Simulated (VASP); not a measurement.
Here is a VASP 6.6.1 calculation.

File INCAR:

```
SYSTEM = Cu
PREC = Accurate ; ENCUT = 600
EDIFF = 1E-6 ; ISMEAR = -1
SIGMA = 0.15 ; LREAL = .False.
LASPH = .True. ; NELM = 80
ALGO = Fast ; ISIF = 3
LWAVE = .False. ; LCHARG = .False.
IBRION = 2 ; NSW = 80
EDIFFG = -0.001
```

KPOINTS

```
Automatic mesh
0
Gamma
  18 18 10
  0 0 0
```

Contents of POSCAR:

```
Cu
1.0
    2.4881009406      0.0000000000      0.0000000000
   -1.2440504703      2.1547586217      0.0000000000
    0.0000000000      0.0000000000      4.0646520747
Cu
2
Direct
    0.3333333333      0.6666666667      0.2500000000
    0.6666666667      0.3333333333      0.7500000000
```

Potentials or basis: VASP PAW LDA potentials, release 64 (Cu).

Run with:

```sh
$ cat potpaw_LDA.64/Cu/POTCAR > POTCAR
$ mpirun -np 1 vasp_std > vasp.out
```

(1) Estimate the relaxed cell.

(2) Estimate the relaxed volume.

(3) What does it give for the band gap on the k mesh?

(4) What does it give for the space group after relaxing (to 0.1 Å)?

Answers

(1) a = 2.489 Å, b = 2.489 Å, c = 4.083 Å, α = 90.00°, β = 90.00°, γ = 120.00°.

(2) 10.95 Å³/atom.

(3) zero (bands 11 and 12 overlap by 6.35 eV).

(4) P6_3/mmc (No. 194).

Timing: the LDA cell relaxation behind this (2 atoms in its input) took 25 min of wall time on one MPI rank of virtual AMD Turin. The host was shared with other jobs, which can slow a run.
